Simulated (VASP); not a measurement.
Runs of VASP 6.6.1 on HoS4. The structure is that of space group P6/mmm (No. 191), or close to it. The cells are those of the table. The cell was generated, and may not be a known phase.

| task | cell | k mesh | gap on the mesh (eV) | pressure (GPa) | relaxed volume (Å³/atom) |
| --- | --- | --- | --- | --- | --- |
| single point | a = 5.431, b = 5.431, c = 5.311 Å, angles 90.0, 90.0, 120.0°, 5 atoms | 12 × 12 × 8 | none | 0.0 | - |
| relaxation of cell and atoms | relaxed from a = 4.830, b = 4.830, c = 5.718 Å, angles 90.0, 90.0, 120.0°, 5 atoms | 6 × 6 × 4 | none | -0.1 | 27.17 |
| single point | a = 4.830, b = 4.830, c = 5.718 Å, angles 90.0, 90.0, 120.0°, 5 atoms | 6 × 6 × 4 | none | 20.9 | - |
| relaxation of cell and atoms | relaxed from a = 5.425, b = 5.425, c = 5.307 Å, angles 90.0, 90.0, 120.0°, 5 atoms | 12 × 12 × 8 | none | 0.0 | (a) |
| single point | a = 5.425, b = 5.425, c = 5.307 Å, angles 90.0, 90.0, 120.0°, 5 atoms | 6 × 6 × 4 | none | 0.1 | - |

Alike in all rows: level PBE; potentials or basis VASP PAW PBE potentials, release 64 (Ho_3, S), 4f in core; no spin polarisation; cutoff (eV) 500; smearing gaussian 0.1 eV.

Task: Estimate the missing entries.

Result: (a) 27.13.

Caveats: spin-orbit coupling is left out, which moves the levels of the heavy elements; the 4f electrons are frozen in the core, so they carry no moment and show no levels; the run has no spin polarisation; the volume moved by over 15 % at a fixed basis, so the end points are rough (at least some runs); the stress differs along the axes, from -5 to 34 GPa (at least some runs).

A k mesh can miss the band edges, and the runs leave out spin-orbit coupling on Ho.

A gap of «none» marks levels without a gap at the run's occupations.

Wall time of the runs with 5 atoms in the input: PBE single point (3 runs), 74 s to 7 min each; PBE cell relaxation (2 runs), 5.1 to 11 min each. They ran on one MPI rank of Intel Xeon Platinum 8488C (Sapphire Rapids). Launch command: `mpirun -np 1 vasp_std > vasp.out`. Each time covers all that its run computed. The hosts were shared with other jobs.
